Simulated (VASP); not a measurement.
A run of VASP 6.6.1 is set up as follows.

Contents of POSCAR:

```
BiB2As
1.0
    1.8177519243      1.0494795628      5.9627434043
   -1.8177519243      1.0494795628      5.9627434043
    0.0000000000     -2.0989591256      5.9627434043
As Bi B
1 1 2
Direct
    0.0068224566     -0.0014102399      0.0038538201
    0.4983594121      0.5010710032      0.4969638440
    0.6364670560      0.6264887967      0.6372436413
    0.0950491628      0.1096655687      0.1418269290
```

File INCAR.step1:

```
SYSTEM = BiB2As
PREC = Accurate
ENCUT = 460
ISMEAR = -1
SIGMA = 0.02
LREAL = .FALSE.
LASPH = .TRUE.
NELM = 120
NBANDS = 21
GGA = PE
ALGO = Normal
EDIFF = 1E-5
LWAVE = .TRUE.
LCHARG = .FALSE.
GGA_COMPAT = .FALSE.
```

The input INCAR.step2:

```
SYSTEM = BiB2As
PREC = Accurate
ENCUT = 460
EDIFF = 1E-6
ISMEAR = -1
SIGMA = 0.02
LREAL = .FALSE.
LASPH = .TRUE.
NELM = 120
ALGO = Normal
ISIF = 2
LWAVE = .FALSE.
LCHARG = .TRUE.
METAGGA = R2SCAN
LMIXTAU = .TRUE.
LELF = .TRUE.
LVHAR = .TRUE.
NBANDS = 21
ISTART = 1
GGA_COMPAT = .FALSE.
```

Contents of KPOINTS:

```
Automatic mesh
0
G
  4 4 4
  0 0 0
```

Potentials or basis: VASP PAW PBE potentials, release 64 (As, Bi_d, B).

Command:

```sh
$ cat potpaw_PBE.64/As/POTCAR potpaw_PBE.64/Bi_d/POTCAR potpaw_PBE.64/B/POTCAR > POTCAR
$ cp INCAR.step1 INCAR
$ mpirun -np 1 vasp_std > vasp.out
$ cp INCAR.step2 INCAR
$ mpirun -np 1 vasp_std > vasp.out
```

Predict the pressure.

0.3 GPa.

Estimate the largest force.

1.197 eV/Å.

Estimate the band gap on the k mesh.

0.10 eV (least direct gap 0.41 eV).

Stress tensor (GPa, compression positive):
```
 2.22  0.46 -0.35
 0.46 -1.25 -1.06
-0.35 -1.06 -0.07
```

Caveat: the k points lie up to 0.51 Å⁻¹ apart; the PAW data sets were made with another functional, which shifts forces and pressure a little; spin-orbit coupling is left out, which moves the levels of the heavy elements. A k mesh can miss the band edges.

Cost: the r2SCAN single point behind this (4 atoms in its input) needed 7.2 min (wall time) on one MPI rank of Intel Xeon (Emerald Rapids). The host was shared with other jobs.
